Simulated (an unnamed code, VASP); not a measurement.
One calculation of BaAuS, two programs

```
Ba Au S
1.0
     3.01607    4.67808    0.00000
     3.01607   -4.67808    0.00000
     0.00000    0.00000   -5.88843
Ba Au S
2 2 2
Direct
  0.34154 0.65846 0.75000
  0.65846 0.34154 0.25000
  0.00000 0.00000 0.00000
  0.00000 0.00000 0.50000
  0.74263 0.25737 0.75000
  0.25737 0.74263 0.25000
```

Alike in both runs: functional PBE; k mesh 4 × 4 × 3; no spin polarisation.

The unnamed code relaxed the structure, and its values are those at the end. VASP's run is a single point on that final structure, the one shown.

|  | VASP | unnamed code |
| --- | --- | --- |
| version | VASP 6.6.1 | unnamed code |
| potentials or method | VASP PAW PBE potentials, release 64 (Ba_sv, Au, S), cutoff 500 eV | PAW plane waves |
| occupations | fermi-dirac, width 0.1 eV | fermi-dirac |
| valence electrons in the cell | 54 | 70 |

The unnamed code gave:

```
gap on the k mesh at the Fermi level (eV) : none
pressure (GPa)                            : 0.0
rms of the force components (eV/Å)        : 0.001
```

Q: Estimate VASP's values.

A: gap on the k mesh at the Fermi level (eV): none; pressure (GPa): 0.5; rms of the force components (eV/Å): 0.021.

A gap of «none» marks a metal or a gap that the smearing closes. VASP's potentials hold 54 valence electrons a cell and the unnamed code's 70, so a difference there can come from the potentials and not from the codes.

Spin-orbit coupling is off throughout.

Time and hardware:

- unnamed code: 144 s of wall time on 1 thread of an Arm Neoverse V1, started by `dft run input.yaml --threads 1 --pin off --max-ram 2560MiB --backend cpu --events-out ev --progress --plain --runs-dir out`.

Each run was timed once on a shared host, so it is rough. The unnamed code's time covers its whole relaxation, of 14 steps. The unnamed code was a development build. These times show the scale of the cost.
